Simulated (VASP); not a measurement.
TiO2, 9 atoms in the cell. The typed cell holds 9 atoms: a = 5.748 Å, b = 5.748 Å, c = 6.317 Å, α = 90.00°, β = 90.00°, γ = 120.00°. 

| Quantity | Value |
| --- | --- |
| Program | VASP 6.6.1 |
| Task | relaxation of cell and atoms |
| Functional | PBEsol |
| Potentials or basis | VASP PAW PBE potentials, release 64 (Ti_sv, O) |
| Cutoff | 600 eV |
| k mesh | 6 × 6 × 4 |
| Occupations | fermi-dirac, width 0.02 eV |
| Spin | no spin polarisation |
| Dipole correction | no |
| Further INCAR settings | ALGO = Normal; EDIFF = 1e-07; IBRION = 2; EDIFFG = -0.005; NSW = 80; ISIF = 3 |

Potentials or basis: VASP PAW PBE potentials, release 64 (Ti_sv, O).

The run is started by

```sh
$ cat potpaw_PBE.64/Ti_sv/POTCAR potpaw_PBE.64/O/POTCAR > POTCAR
$ mpirun -np 4 vasp_std > vasp.out
```

Hardware: 4 MPI ranks on AMD EPYC 9R45 96-Core Processor (Zen 5), with other jobs on the host.

Q: How long does it take, and how much memory?

A: Wall time 5.2 min on 4 MPI ranks on AMD EPYC 9R45 96-Core Processor (Zen 5) (shared host), peak memory 0.44 GiB a rank. Counts: scf iterations 96, k points 24, ion steps 9.
